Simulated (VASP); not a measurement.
## Ta3Si3N: single point with PBE

Crystal: Ta3Si3N.

```
CELL_PARAMETERS angstrom
2.67581 1.54488 4.52084
-2.67581 1.54488 4.52084
0.00000 -3.08976 4.52084
ATOMIC_POSITIONS crystal
Ta 0.50000 0.50000 0.00000
Ta 0.00000 0.50000 0.50000
Ta 0.50000 0.00000 0.50000
Si 0.00000 0.00000 0.50000
Si 0.50000 0.00000 0.00000
Si 0.00000 0.50000 0.00000
N 0.00000 0.00000 0.00000
```

The cell was generated, and may not be a known phase.

- Program: VASP 6.6.1
- Task: single point
- Functional: PBE
- Potentials or basis: VASP PAW PBE potentials, release 64 (Ta_pv, Si, N)
- Cutoff: 600 eV
- k mesh: 3 × 3 × 3
- Occupations: gaussian, width 0.15 eV
- Spin: no spin polarisation

- Pressure: 0.2 GPa
- Band gap on the k mesh: zero (bands 25 and 26 overlap by 1.26 eV)

Stress tensor (GPa, compression positive):
```
0.01 0.00 0.00
0.00 0.01 0.00
0.00 0.00 0.47
```

Levels at points of the mesh, in eV from the Fermi level:
```csv
k point,band 23,band 24,band 25,band 26,band 27,band 28
"(0.00, 0.00, 0.00)",-2.15,-0.22,-0.22,-0.16,1.22,1.85
```

Run time: 29 s on 1 thread of Intel Xeon 8481C (shared host), peak memory 0.33 GiB.

Caveat: the k points lie up to 0.48 Å⁻¹ apart, too coarse for converged energies and pressures of a metal; spin-orbit coupling is left out, which moves the levels of the heavy elements.
